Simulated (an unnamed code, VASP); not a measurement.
# Two plane-wave programs on KTaO3

```
K Ta O
1.0
     4.06993    0.00000    0.00000
     0.00000    4.06993    0.00000
     0.00000    0.00000    3.96330
K Ta O
1 1 3
Direct
  0.00000 0.00000 0.00000
  0.50000 0.50000 0.50000
  0.50000 0.50000 0.00000
  0.50000 0.00000 0.50000
  0.00000 0.50000 0.50000
```

Change from the starting cell: epitaxial_xy strain +2.0%.

Alike in both runs: task single point; functional r2SCAN; k mesh 6 × 6 × 6; no spin polarisation.

```csv
,VASP,unnamed code
version,VASP 6.6.1,unnamed code
potentials or method,"VASP PAW PBE potentials, release 64 (K_sv, Ta_pv, O)","plane waves, PAW"
plane-wave cutoff (eV),520,500
occupations,"gaussian, width 0.01 eV",fixed
valence electrons in the cell,38,40
```

```csv
,VASP,unnamed code,unnamed code less VASP
gap on the k mesh at the Fermi level (eV),2.45,2.48,+0.028
pressure (GPa),-5.4,-6.1,-0.78
"traceless stress, the component that is largest in VASP (GPa)",6.19,6.10,-0.093
```

VASP's potentials were made for PBE, not for r2SCAN. VASP's potentials hold 38 valence electrons a cell and the unnamed code's 40, so a difference there can come from the potentials and not from the codes.

Spin-orbit coupling is off throughout.

Cost of the runs:

|  | VASP | unnamed code |
| --- | --- | --- |
| wall time | not given | 3.7 s |
| run on | 1 core | 2 threads |
| processor | Intel Xeon 6975P-C (Granite Rapids) | AMD EPYC 7R13 (Zen 3) |
| launch command | `mpirun -np 1 vasp_std > vasp.out` | `dft run input.yaml --threads 2 --pin off --max-ram 29491MiB --backend cpu --events-out ev --progress --plain --runs-dir out` |

Each run was timed once on a host shared with other jobs, which can slow it. A run may also have computed things that aren't shown. The unnamed code was a development build.
